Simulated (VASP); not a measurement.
ScSi2:

```
Sc Si
1.0
     0.00000    3.65244    3.65244
     3.65244    0.00000    3.65244
     3.65244    3.65244    0.00000
Sc Si
2 4
Direct
  0.00000 0.00000 0.00000
  0.25000 0.25000 0.25000
  0.62500 0.62500 0.62500
  0.12500 0.62500 0.62500
  0.62500 0.62500 0.12500
  0.62500 0.12500 0.62500
```

The cell was generated, and may not be a known phase.

- Program: VASP 6.6.1
- Task: relaxation of cell and atoms
- Functional: PBE
- Potentials or basis: VASP PAW PBE potentials, release 64 (Sc_sv, Si)
- Cutoff: 500 eV
- k mesh: 4 × 4 × 4
- Occupations: gaussian, width 0.1 eV
- Spin: no spin polarisation

At the start: pressure -4.3 GPa; volume 16.24 Å³/atom.

Task: How do energy, volume and symmetry change on relaxing?

Result: Over 3 steps the energy falls by 10.2 meV/atom and the volume is 15.51 Å³/atom (-4.5 %); space group Fd-3m (No. 227, to 0.1 Å) before and after.

Step by step:
| step | energy change (eV) | largest force (eV/Å) | pressure (GPa) | volume (Å³) |
| --- | --- | --- | --- | --- |
| 1 | 0.0000 | 0.0000 | -4.27 | 97.45 |
| 2 | -0.0521 | 0.0000 | 1.88 | 91.47 |
| 3 | -0.0612 | 0.0000 | 0.00 | 93.06 |

Final structure:
```
Sc Si
1.0
     0.00000    3.59677    3.59677
     3.59677    0.00000    3.59677
     3.59677    3.59677    0.00000
Sc Si
2 4
Direct
  0.00000 0.00000 0.00000
  0.25000 0.25000 0.25000
  0.62500 0.62500 0.62500
  0.12500 0.62500 0.62500
  0.62500 0.62500 0.12500
  0.62500 0.12500 0.62500
```

Caveat: the k points lie up to 0.38 Å⁻¹ apart in the final cell, too coarse for converged energies and pressures of a metal.

Time and hardware: the PBE cell relaxation behind this (6 atoms in its input) needed 2.9 min of wall time on one MPI rank of Intel Xeon 8481C. The command was `mpirun -np 1 vasp_std > vasp.out`. The host was shared with other jobs, which can slow a run.
